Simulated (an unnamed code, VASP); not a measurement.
# Two plane-wave programs on Ga2AsP

The input INCAR:

```
SYSTEM = Ga2AsP
PREC     = Accurate       ! precision mode
ENCUT    = 520            ! plane-wave cutoff, eV
EDIFF    = 1E-7           ! SCF threshold, eV
ISMEAR   = 0              ! smearing method
SIGMA    = 0.01           ! smearing width, eV
LREAL    = .FALSE.        ! projectors in reciprocal space
LASPH    = .TRUE.         ! aspherical terms in the spheres
NELM     = 100            ! most SCF steps
ALGO     = Normal         ! electronic algorithm
ISIF     = 2              ! what is computed and relaxed
LWAVE    = .FALSE.        ! write WAVECAR
LCHARG   = .FALSE.        ! write CHGCAR
GGA      = PE             ! functional
NBANDS   = 46             ! bands
```

File KPOINTS:

```
regular mesh
0
G
  6 6 2
  0 0 0
```

Contents of POSCAR:

```
Ga2AsP
1.0
    4.0570447105      0.0000000000      0.0000000000
    0.0000000000      4.0570447105      0.0000000000
    0.0000000000      0.0000000000     11.4521679626
P Ga As
2 4 2
Direct
    0.5000000000      0.0000000000      0.1203587626
    0.0000000000      0.5000000000      0.8796412374
    0.5000000000      0.5000000000      0.0000000000
    0.0000000000      0.0000000000      0.7593580544
    0.5000000000      0.5000000000      0.5000000000
    0.0000000000      0.0000000000      0.2406419456
    0.5000000000      0.0000000000      0.6296054517
    0.0000000000      0.5000000000      0.3703945483
```

Input for the unnamed code:

```yaml
crystal:
  lattice:
    - [4.0570447105, 0.0, 0.0]
    - [0.0, 4.0570447105, 0.0]
    - [0.0, 0.0, 11.4521679626]
  atoms:
    - { symbol: P, position: [0.5, 0.0, 0.1203587626] }
    - { symbol: Ga, position: [0.5, 0.5, 0.0] }
    - { symbol: P, position: [0.0, 0.5, 0.8796412374] }
    - { symbol: Ga, position: [0.0, 0.0, 0.7593580544] }
    - { symbol: As, position: [0.5, 0.0, 0.6296054517] }
    - { symbol: Ga, position: [0.5, 0.5, 0.5] }
    - { symbol: As, position: [0.0, 0.5, 0.3703945483] }
    - { symbol: Ga, position: [0.0, 0.0, 0.2406419456] }
kpoints:
  mp_grid: { grid: [6, 6, 2] }
hamiltonian:
  xc: pbe
scf:
  occupations: { method: fixed }
  n_extra_bands: 6
output:
  forces: true
  stress: true
  eigenvalues: true
```

Alike in both runs: task single point; functional PBE; k mesh 6 × 6 × 2; no spin polarisation.

|  | VASP | unnamed code |
| --- | --- | --- |
| version | VASP 6.6.1 | unnamed code |
| potentials or method | VASP PAW PBE potentials, release 64 (P, Ga_d, As) | plane waves, PAW |
| plane-wave cutoff (eV) | 520 | 420 |
| occupations | gaussian, width 0.01 eV | fixed |
| valence electrons in the cell | 72 | 92 |

```csv
,VASP,unnamed code,unnamed code less VASP
gap on the k mesh at the Fermi level (eV),0.37,0.37,+0.002
pressure (GPa),-3.4,-3.5,-0.09
rms of the force components (eV/Å),0.003,0.005,+0.0018
```

VASP's potentials hold 72 valence electrons a cell and the unnamed code's 92, so a difference there can come from the potentials and not from the codes.

Run times:

|  | unnamed code | VASP |
| --- | --- | --- |
| wall time | 11 s | not given |
| run on | 2 threads | 1 core |
| processor | Arm Neoverse V1 | Intel Xeon 6975P-C (Granite Rapids) |
| launch command | `dft run input.yaml --threads 2 --pin off --max-ram 3686MiB --backend cpu --events-out ev --progress --plain --runs-dir out` | `mpirun -np 1 vasp_std > vasp.out` |

Each run was timed once on a shared host, so it is rough. A time includes anything else that the run computed. The unnamed code was a development build.
